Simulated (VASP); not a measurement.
**Ga3Se: single point with PBE+D3(BJ)**

Crystal: Ga3Se.

```
Ga Se
1.0
     4.19390    0.00000    0.00000
     0.00000    4.19390    0.00000
     0.00000    0.00000    4.32361
Ga Se
3 1
Cartesian
  0.0000 2.0970 2.1618
  2.0970 0.0000 2.1618
  2.0970 2.0970 0.0000
  0.0000 0.0000 0.0000
```

This cell differs from its parent crystal: strain -0.030 along x and y, +0.000 along z.

* Program: VASP 6.6.1
* Task: single point
* Functional: PBE
* Dispersion: D3(BJ)
* Potentials or basis: VASP PAW PBE potentials, release 64 (Ga_d, Se)
* Cutoff: 520 eV
* k mesh: 12 × 12 × 12
* Occupations: gaussian, width 0.15 eV
* Spin: no spin polarisation

* Pressure: 3.4 GPa
* Band gap on the k mesh: zero (an odd number of electrons rules out a gap without spin polarisation)
* Dispersion energy per atom: -0.337 eV

Stress tensor (GPa, compression positive):
```
3.44 0.00 0.00
0.00 3.44 0.00
0.00 0.00 3.23
```

Levels at points of the mesh, in eV from the Fermi level:
```tsv
k point	band 19	band 20	band 21	band 22	band 23	band 24	band 25	band 26
(0.00, 0.00, 0.00)	-4.29	-4.29	-2.87	-2.47	1.71	1.77	1.77	4.69
(0.50, 0.00, 0.00)	-3.40	-3.16	-1.89	-1.11	-0.73	-0.36	0.83	4.47
(0.50, 0.50, 0.00)	-6.86	-2.60	-1.16	-0.71	-0.71	1.36	1.39	1.39
(0.00, 0.00, 0.50)	-3.28	-3.28	-1.57	-1.12	-0.50	-0.50	1.02	4.43
(0.50, 0.00, 0.50)	-6.98	-2.49	-0.84	-0.40	-0.31	1.61	1.64	1.87
(0.50, 0.50, 0.50)	-5.67	-5.25	-5.24	-5.24	-4.08	4.24	4.73	4.73
```

Run time: 96 s on 1 thread of Intel(R) Xeon(R) 6975P-C (Granite Rapids) (shared host), peak memory 0.46 GiB.

Caveat: the cell differs from its parent crystal (strain -0.030 along x and y, +0.000 along z); the cell stands under pressure.
